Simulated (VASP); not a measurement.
# Pt2I (Fd-3m) in VASP: further runs

The runs below take Pt2I through single point, with PBE.

Everything below comes from runs of VASP 6.6.1. Logs are shortened: lines on timing, memory, paths and dates and some standing lists are left out, and cuts for length are marked.

## (1) The cell of the first run

The structure is cubic, space group Fd-3m (No. 227). The conventional cell has a = 8.391 Å, b = 8.391 Å, c = 8.391 Å, α = 90.00°, β = 90.00°, γ = 90.00°. Pt (site symmetry -3m) has 6 Pt at 2.97 Å and 6 I at 3.48 Å within 3.9 Å. I (site symmetry -43m) has 12 Pt at 3.48 Å and 4 I at 3.63 Å within 4.6 Å.

## (2) Single point, PBE

File INCAR:

```
PREC = Accurate
ENCUT = 500
EDIFF = 1E-6
ISMEAR = -1
SIGMA = 0.0389
LREAL = False
LASPH = True
NELM = 120
ALGO = Normal
ISIF = 2
LWAVE = False
LCHARG = True
GGA = PE
LELF = True
LVHAR = True
NBANDS = 36
GGA_COMPAT = False
```

File KPOINTS:

```
regular mesh
0
Gamma
  4 4 4
```

File POSCAR:

```
Pt2I
1.0
    0.0000000000      4.1952980000      4.1952980000
    4.1952980000      0.0000000000      4.1952980000
    4.1952980000      4.1952980000      0.0000000000
Pt I
4 2
Direct
    0.6250000000      0.6250000000      0.6250000000
    0.1250000000      0.6250000000      0.6250000000
    0.6250000000      0.6250000000      0.1250000000
    0.6250000000      0.1250000000      0.6250000000
    0.0000000000      0.0000000000      0.0000000000
    0.2500000000      0.2500000000      0.2500000000
```

Potentials or basis: VASP PAW PBE potentials, release 64 (Pt, I).

Command:

```sh
$ cat potpaw_PBE.64/Pt/POTCAR potpaw_PBE.64/I/POTCAR > POTCAR
$ mpirun -np 1 vasp_std > vasp.out
```

OUTCAR:

```text
PREC = Accurate
   ENCUT = 500
   EDIFF = 1E-6
   ISMEAR = -1
   LREAL = False
   LASPH = True
   NELM = 120
   ISIF = 2
   GGA = PE

 ion  position               nearest neighbor table
   1  0.625  0.625  0.625-   2 2.97   3 2.97   4 2.97   3 2.97   4 2.97   2 2.97   6 3.48   5 3.48
                             6 3.48   5 3.48   6 3.48   5 3.48
   2  0.125  0.625  0.625-   1 2.97   3 2.97   4 2.97   1 2.97   3 2.97   4 2.97   6 3.48   5 3.48
                             5 3.48   6 3.48   5 3.48   6 3.48
   3  0.625  0.625  0.125-   1 2.97   1 2.97   2 2.97   4 2.97   4 2.97   2 2.97   6 3.48   5 3.48
                             6 3.48   5 3.48   6 3.48   5 3.48
   4  0.625  0.125  0.625-   1 2.97   3 2.97   1 2.97   2 2.97   3 2.97   2 2.97   6 3.48   5 3.48
                             6 3.48   5 3.48   6 3.48   5 3.48
   5  0.000  0.000  0.000-   2 3.48   4 3.48   1 3.48   2 3.48   1 3.48   2 3.48   4 3.48   1 3.48
                             3 3.48   4 3.48   3 3.48   3 3.48
   6  0.250  0.250  0.250-   2 3.48   4 3.48   3 3.48   1 3.48   2 3.48   4 3.48   1 3.48   2 3.48
                             1 3.48   4 3.48   3 3.48   3 3.48

  LATTYP: Found a face centered cubic cell.
 ALAT       =     8.3905960000

  Lattice vectors:

 A1 = (   0.0000000000,   4.1952980000,   4.1952980000)
 A2 = (   4.1952980000,   0.0000000000,   4.1952980000)
 A3 = (   4.1952980000,   4.1952980000,   0.0000000000)

Analysis of symmetry for initial positions (statically):
=====================================================================
 Subroutine PRICEL returns:
 Original cell was already a primitive cell.

 Routine SETGRP: Setting up the symmetry group for a
 face centered cubic supercell.

 Subroutine GETGRP returns: Found 48 space group operations
 (whereof 24 operations were pure point group operations)
 out of a pool of 48 trial point group operations.

The static configuration has the point symmetry T_d .
 The point group associated with its full space group is O_h .

Analysis of symmetry for dynamics (positions and initial velocities):
=====================================================================
 Subroutine PRICEL returns:
 Original cell was already a primitive cell.

 Routine SETGRP: Setting up the symmetry group for a
 face centered cubic supercell.

 Subroutine GETGRP returns: Found 48 space group operations
 (whereof 24 operations were pure point group operations)
 out of a pool of 48 trial point group operations.

The dynamic configuration has the point symmetry T_d .
 The point group associated with its full space group is O_h .

 Subroutine INISYM returns: Found 48 space group operations
 (whereof 24 operations are pure point group operations),
 and found     1 'primitive' translations

----------------------------------------------------------------------------------------

                                     Primitive cell

  volume of cell :     147.6789

  direct lattice vectors                    reciprocal lattice vectors
     0.000000000  4.195298000  4.195298000    -0.119181045  0.119181045  0.119181045
     4.195298000  0.000000000  4.195298000     0.119181045 -0.119181045  0.119181045
     4.195298000  4.195298000  0.000000000     0.119181045  0.119181045 -0.119181045

  length of vectors
     5.933047330  5.933047330  5.933047330     0.206427625  0.206427625  0.206427625

  position of ions in fractional coordinates (direct lattice)
     0.625000000  0.625000000  0.625000000
     0.125000000  0.625000000  0.625000000
     0.625000000  0.625000000  0.125000000
     0.625000000  0.125000000  0.625000000
     0.000000000  0.000000000  0.000000000
     0.250000000  0.250000000  0.250000000

  ion indices of the primitive-cell ions
   primitive index   ion index
                 1           1
                 2           2
                 3           3
                 4           4
                 5           5
                 6           6

----------------------------------------------------------------------------------------

 KPOINTS: regular mesh

Automatic generation of k-mesh.
 Grid dimensions read from file:
 generate k-points for:    4    4    4

 Generating k-lattice:

  Cartesian coordinates                     Fractional coordinates (reciprocal lattice)
    -0.029795261  0.029795261  0.029795261     0.250000000  0.000000000  0.000000000
     0.029795261 -0.029795261  0.029795261     0.000000000  0.250000000  0.000000000
     0.029795261  0.029795261 -0.029795261     0.000000000  0.000000000  0.250000000

  Length of vectors
     0.051606906  0.051606906  0.051606906

  Shift w.r.t. Gamma in fractional coordinates (k-lattice)
     0.000000000  0.000000000  0.000000000

 Subroutine IBZKPT returns following result:
 ===========================================

 Found      8 irreducible k-points:

 Following reciprocal coordinates:
            Coordinates               Weight
  0.000000  0.000000  0.000000      1.000000
  0.250000  0.000000  0.000000      8.000000
  0.500000  0.000000  0.000000      4.000000
  0.250000  0.250000  0.000000      6.000000
  0.500000  0.250000  0.000000     24.000000
 -0.250000  0.250000  0.000000     12.000000
  0.500000  0.500000  0.000000      3.000000
 -0.250000  0.500000  0.250000      6.000000
   k-points           NKPTS =      8   k-points in BZ     NKDIM =      8   number of bands    NBANDS=     36
   number of dos      NEDOS =    301   number of ions     NIONS =      6
   total plane-waves  NPLWV = 110592
   dimension x,y,z NGX =    48 NGY =   48 NGZ =   48
   dimension x,y,z NGXF=    96 NGYF=   96 NGZF=   96
   ions per type =               4   2
   NGX,Y,Z   is equivalent  to a cutoff of  13.45, 13.45, 13.45 a.u.
   NGXF,Y,Z  is equivalent  to a cutoff of  26.90, 26.90, 26.90 a.u.
 SYSTEM =  unknown system
   PREC   = accura    normal or accurate (medium, high low for compatibility)
   ISTART =      0    job   : 0-new  1-cont  2-samecut
   ICHARG =      2    charge: 1-file 2-atom 10-const
   ISPIN  =      1    spin polarized calculation?
   LNONCOLLINEAR =      F non collinear calculations
   LSORBIT =      F    spin-orbit coupling
   LASPH  =      T    aspherical Exc in radial PAW
   ENCUT  =  500.0 eV  36.75 Ry    6.06 a.u.  10.82 10.82 10.82*2*pi/ulx,y,z
   NELM   =    120;   NELMIN=  2; NELMDL= -5     # of ELM steps
   EDIFF  = 0.1E-05   stopping-criterion for ELM
   LREAL  =      F    real-space projection
   EDIFFG = 0.1E-04   stopping-criterion for IOM
   NSW    =      0    number of steps for IOM
   IBRION =     -1    ionic relax: 0-MD 1-quasi-New 2-CG
   NFREE  =      0    steps in history (QN), initial steepest desc. (CG)
   ISIF   =      2    stress and relaxation
   ISYM   =      2    0-nonsym 1-usesym 2-fastsym
   POTIM  = 0.5000    time-step for ionic-motion
   TEBEG  =    0.0;   TEEND  =   0.0 temperature during run
   PSTRESS=    0.0 pullay stress
   NELECT =      54.0000    total number of electrons
   NUPDOWN=      -1.0000    fix difference up-down
   EMIN   =  10.00;   EMAX   =-10.00  energy-range for DOS
   EFERMI =   0.00;   METHOD = LEGACY
   ISMEAR =    -1;   SIGMA  =   0.04  broadening in eV -4-tet -1-fermi 0-gaus
   EFERMI_NEDOS =   21; number of points for ismear=-14 and -15
   IALGO  =     38    algorithm
   IMIX   =      4    mixing-type and parameters
     AMIX     =   0.40;   BMIX     =  1.00
     AMIX_MAG =   1.60;   BMIX_MAG =  1.00
  volume/ion in A,a.u.               =      24.61       166.10
  Fermi-wavevector in a.u.,A,eV,Ry     =   1.170667  2.212239 18.646248  1.370461
  Thomas-Fermi vector in A             =   2.307122
   LORBIT       =      0    0 simple, 1 ext, 2 COOP (PROOUT), +10 PAW based schemes
   GGA     = PE    functional components
   LHFCALC =     F    Hartree Fock is set to
   AEXX    =    0.0000 exact exchange contribution
   IVDW    =     0    specifies the selected vdW correction
   LEPSILON=     F    determine dielectric tensor
   LRPA    =     F    only Hartree local field effects (RPA)
 non-spin polarized calculation
  energy-cutoff  :      500.00
  volume of cell :      147.68
 maximum number of plane-waves:      3812
 NGX is ok and might be reduce to    48

 number of electron      53.9999995 magnetization

 Free energy of the ion-electron system (eV)
  ---------------------------------------------------
  ext. energy  EPLUGINS =         0.00000000
  ---------------------------------------------------
  free energy    TOTEN  =       -21.60478484 eV

  energy without entropy =      -21.51303829  energy(sigma->0) =      -21.55891156

 E-fermi :   6.0900     XC(G=0): -10.7126

 val. band max:        6.0861450217   @ k =   0.5000   0.5000   0.0000
 cond. band min:       6.1097398077   @ k =   0.5000   0.5000   0.0000
 fundamental gap:      0.0235947859
 Fermi energy:         6.0900403414

 k-point     1 :       0.0000    0.0000    0.0000
  band No.  band energies     occupation
      1      -7.4760      2.00000
      2      -6.1642      2.00000
      3       0.4592      2.00000
      4       1.5702      2.00000
      5       1.5702      2.00000
      6       1.5702      2.00000
[... 28 lines left out ...]
     35      10.4624      0.00000
     36      11.2537      0.00000

 k-point     2 :       0.2500    0.0000    0.0000
  band No.  band energies     occupation
      1      -7.3319      2.00000
      2      -6.3259      2.00000
      3       0.4730      2.00000
      4       1.6994      2.00000
      5       1.6994      2.00000
      6       1.7881      2.00000
[... 28 lines left out ...]
     35      11.0080      0.00000
     36      11.9330      0.00000

 k-point     3 :       0.5000    0.0000    0.0000
  band No.  band energies     occupation
      1      -7.1272      2.00000
      2      -6.5417      2.00000
      3       0.2100      2.00000
      4       1.8638      2.00000
      5       1.8638      2.00000
      6       2.1067      2.00000
[... 28 lines left out ...]
     35      10.7595      0.00000
     36      13.7234      0.00000

 k-point     4 :       0.2500    0.2500    0.0000
  band No.  band energies     occupation
      1      -7.2797      2.00000
      2      -6.3815      2.00000
      3       0.6752      2.00000
      4       1.5410      2.00000
      5       1.5410      2.00000
      6       2.0682      2.00000
[... 28 lines left out ...]
     35      10.3777      0.00000
     36      11.9816      0.00000

 k-point     5 :       0.5000    0.2500    0.0000
  band No.  band energies     occupation
      1      -7.0464      2.00000
      2      -6.6214      2.00000
      3       0.4477      2.00000
      4       1.5703      2.00000
      5       1.6733      2.00000
      6       2.2518      2.00000
[... 28 lines left out ...]
     35      11.8964      0.00000
     36      13.0340      0.00000

 k-point     6 :      -0.2500    0.2500    0.0000
  band No.  band energies     occupation
      1      -7.1393      2.00000
      2      -6.5269      2.00000
      3       0.3647      2.00000
      4       1.7260      2.00000
      5       1.7912      2.00000
      6       1.9088      2.00000
[... 28 lines left out ...]
     35      11.6082      0.00000
     36      12.2267      0.00000

 k-point     7 :       0.5000    0.5000    0.0000
  band No.  band energies     occupation
      1      -6.8350      2.00000
      2      -6.8350      2.00000
      3       1.3602      2.00000
      4       1.3602      2.00000
      5       1.3709      2.00000
      6       1.3709      2.00000
[... 28 lines left out ...]
     35      12.6395      0.00000
     36      12.6395      0.00000

 k-point     8 :      -0.2500    0.5000    0.2500
  band No.  band energies     occupation
      1      -6.8336      2.00000
      2      -6.8336      2.00000
      3       0.7625      2.00000
      4       0.7625      2.00000
      5       2.3892      2.00000
      6       2.3892      2.00000
[... 28 lines left out ...]
     35      12.7164      0.00000
     36      12.7164      0.00000

------------------------ aborting loop because EDIFF is reached ----------------------------------------

  FORCE on cell =-STRESS in cart. coord.  units (eV):
  Direction    XX          YY          ZZ          XY          YZ          ZX
  --------------------------------------------------------------------------------------
  -------------------------------------------------------------------------------------
  Total      -13.0275668    -13.0275668    -13.0275668      0.0000000      0.0000000      0.0000000
  in kB     -141.3368638   -141.3368638   -141.3368638      0.0000000      0.0000000      0.0000000
  external PRESSURE =    -141.3368638 kB  Pullay stress =       0.0000000 kB

 VOLUME and BASIS-vectors are now :
 -----------------------------------------------------------------------------
  energy-cutoff  :      500.00
  volume of cell :      147.68
      direct lattice vectors                 reciprocal lattice vectors
     0.000000000  4.195298000  4.195298000    -0.119181045  0.119181045  0.119181045
     4.195298000  0.000000000  4.195298000     0.119181045 -0.119181045  0.119181045
     4.195298000  4.195298000  0.000000000     0.119181045  0.119181045 -0.119181045

 POSITION                                       TOTAL-FORCE (eV/Angst)
 -----------------------------------------------------------------------------------
      5.24412      5.24412      5.24412        -0.000000      0.000000      0.000000
      5.24412      3.14647      3.14647        -0.000000      0.000000      0.000000
      3.14647      3.14647      5.24412        -0.000000      0.000000      0.000000
      3.14647      5.24412      3.14647        -0.000000      0.000000      0.000000
      0.00000      0.00000      0.00000        -0.000000     -0.000000     -0.000000
      2.09765      2.09765      2.09765         0.000000      0.000000     -0.000000
 -----------------------------------------------------------------------------------
    total drift:                                0.000000      0.000000     -0.000000

  FREE ENERGIE OF THE ION-ELECTRON SYSTEM (eV)
  ---------------------------------------------------
  free  energy   TOTEN  =       -21.6047848412 eV

  energy  without entropy=      -21.5130382852  energy(sigma->0) =      -21.55891156
```

Wall time 88 s (1 thread of Intel Xeon 8481C, shared host); peak memory 0.32 GiB.

Results:

```
Free energy            : -21.6048 eV
Pressure               : -14.1 GPa
Band gap on the k mesh : zero (bands 27 and 28 overlap by 0.85 eV)
```

Levels at points of the mesh, in eV from the Fermi level:
```tsv
k point	band 23	band 24	band 25	band 26	band 27	band 28	band 29	band 30	band 31	band 32
(0.00, 0.00, 0.00)	-0.68	-0.45	-0.45	-0.45	0.56	0.56	0.56	1.58	3.07	3.07
(0.50, 0.00, 0.00)	-0.81	-0.81	-0.75	-0.75	0.09	0.09	0.56	0.61	3.32	3.32
(0.50, 0.50, 0.00)	-0.69	-0.69	-0.22	-0.22	0.00	0.00	0.02	0.02	3.40	3.40
```

Caveat: the cell stands under tension; spin-orbit coupling is left out, which moves the levels of the heavy elements.

## (3) Single point, PBE

File INCAR:

```
SYSTEM = Pt2I
ALGO = Normal ; EDIFF = 1E-6
ENCUT = 500 ; GGA = PE
GGA_COMPAT = .False. ; ISIF = 2
ISMEAR = -4 ; LASPH = .True.
LCHARG = .False. ; LREAL = .False.
LWAVE = .False. ; NBANDS = 36
NELM = 120 ; PREC = Accurate
SIGMA = 0.1
```

File KPOINTS:

```
k-points
0
Gamma
  4 4 4
  0 0 0
```

POSCAR is that of step 2.

Potentials or basis: VASP PAW PBE potentials, release 64 (Pt, I).

Command:

```sh
$ cat potpaw_PBE.64/Pt/POTCAR potpaw_PBE.64/I/POTCAR > POTCAR
$ mpirun -np 1 vasp_std > vasp.out
```

Wall time 62 s (1 thread of Intel Xeon 8481C, shared host); peak memory 0.32 GiB.

Results (log left out):

```yaml
Free_energy: -21.5146 eV
Pressure: -14.2 GPa
Band_gap_on_the_k_mesh: zero (bands 27 and 28 overlap by 0.85 eV)
```

Levels at points of the mesh, in eV from the Fermi level:
| k point | band 23 | band 24 | band 25 | band 26 | band 27 | band 28 | band 29 | band 30 | band 31 | band 32 |
| --- | --- | --- | --- | --- | --- | --- | --- | --- | --- | --- |
| (0.00, 0.00, 0.00) | -0.67 | -0.45 | -0.45 | -0.45 | 0.57 | 0.57 | 0.57 | 1.60 | 3.07 | 3.07 |
| (0.50, 0.00, 0.00) | -0.80 | -0.80 | -0.75 | -0.75 | 0.09 | 0.09 | 0.57 | 0.61 | 3.33 | 3.33 |
| (0.50, 0.50, 0.00) | -0.68 | -0.68 | -0.22 | -0.22 | 0.00 | 0.00 | 0.02 | 0.02 | 3.41 | 3.41 |

Caveat: the cell stands under tension; spin-orbit coupling is left out, which moves the levels of the heavy elements; tetrahedron occupations give inexact forces and stress in metals.

## (4) Single point, PBE

File INCAR:

```
SYSTEM = Pt2I
PREC = Accurate
ENCUT = 500
EDIFF = 1E-6
ISMEAR = -1
SIGMA = 0.0389
LREAL = .False.
LASPH = .True.
NELM = 120
ALGO = Normal
ISIF = 2
LWAVE = .False.
LCHARG = .True.
GGA = PE
LELF = .True.
LVHAR = .True.
NBANDS = 36
GGA_COMPAT = .False.
```

File KPOINTS:

```
regular mesh
0
Gamma
  4 4 4
  0 0 0
```

POSCAR is that of step 3.

Command:

```sh
$ cat potpaw_PBE.64/Pt/POTCAR potpaw_PBE.64/I/POTCAR > POTCAR
$ mpirun -np 1 vasp_std > vasp.out
```

It took 62 s on 1 thread of Intel Xeon 8481C, shared host; peak memory 0.32 GiB.

Results (log left out):

| Property | Result |
| --- | --- |
| Free energy | -21.6048 eV |
| Pressure | -14.1 GPa |
| Band gap on the k mesh | zero (bands 27 and 28 overlap by 0.85 eV) |

Levels at points of the mesh, in eV from the Fermi level:
```csv
k point,band 25,band 26,band 27,band 28,band 29,band 30
"(0.00, 0.00, 0.00)",-0.45,-0.45,0.56,0.56,0.56,1.58
"(0.50, 0.00, 0.00)",-0.75,-0.75,0.09,0.09,0.56,0.61
"(0.50, 0.50, 0.00)",-0.22,-0.22,0.00,0.00,0.02,0.02
```

Caveat: the cell stands under tension; spin-orbit coupling is left out, which moves the levels of the heavy elements.

The gap in the log of VASP goes by the Fermi energy; the results here count the filled bands.